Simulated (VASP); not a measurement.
Write the native input for VASP 6.6.1 that does the following.

```
Task                   : single point
Functional             : PBE
Potentials or basis    : VASP PAW PBE potentials, release 64 (P)
Cutoff                 : 520 eV
k mesh                 : 24 × 24 × 12
Occupations            : gaussian, width 0.15 eV
Spin                   : no spin polarisation
Dipole correction      : no
Further INCAR settings : ALGO = Normal; EDIFF = 1e-06; NBANDS = 12
```

The structure of P lies in POSCAR:

```
P
1.0
    2.6061235473      0.0000000000      0.0051694020
    0.0000000000      2.4586464989      0.0000000000
   -0.0108684942      0.0000000000      4.8446881202
P
2
Direct
    0.9999995512      0.0000000000      0.2500188639
    0.0000004488      0.0000000000      0.7499811361
```

This cell differs from its parent crystal: strain +0.0600 x Voigt [1, 0, 0, 0, 0, 0].

The input as run:

INCAR

```
SYSTEM = P
PREC = Accurate ; ENCUT = 520
EDIFF = 1E-6 ; ISMEAR = 0
SIGMA = 0.15 ; LREAL = .FALSE.
LASPH = .TRUE. ; NELM = 100
ALGO = Normal ; ISIF = 2
LWAVE = .FALSE. ; LCHARG = .FALSE.
GGA = PE ; NBANDS = 12
```

KPOINTS

```
Automatic mesh
0
G
  24 24 12
  0 0 0
```

Potentials or basis: VASP PAW PBE potentials, release 64 (P).

Launch:

```bash
$ cat potpaw_PBE.64/P/POTCAR > POTCAR
$ mpirun -np 1 vasp_std > vasp.out
```

It gave:

```json
{
  "Pressure": "-4.8 GPa",
  "Band gap on the k mesh": "zero (bands 5 and 6 overlap by 8.71 eV)"
}
```

Caveat: the cell differs from its parent crystal (strain +0.0600 x Voigt [1, 0, 0, 0, 0, 0]); the stress differs along the axes, from -12 to 0 GPa.

Run time: 3.4 min on 1 thread of Intel(R) Xeon(R) Platinum 8488C (Sapphire Rapids), on a shared host, peak memory 0.58 GiB.
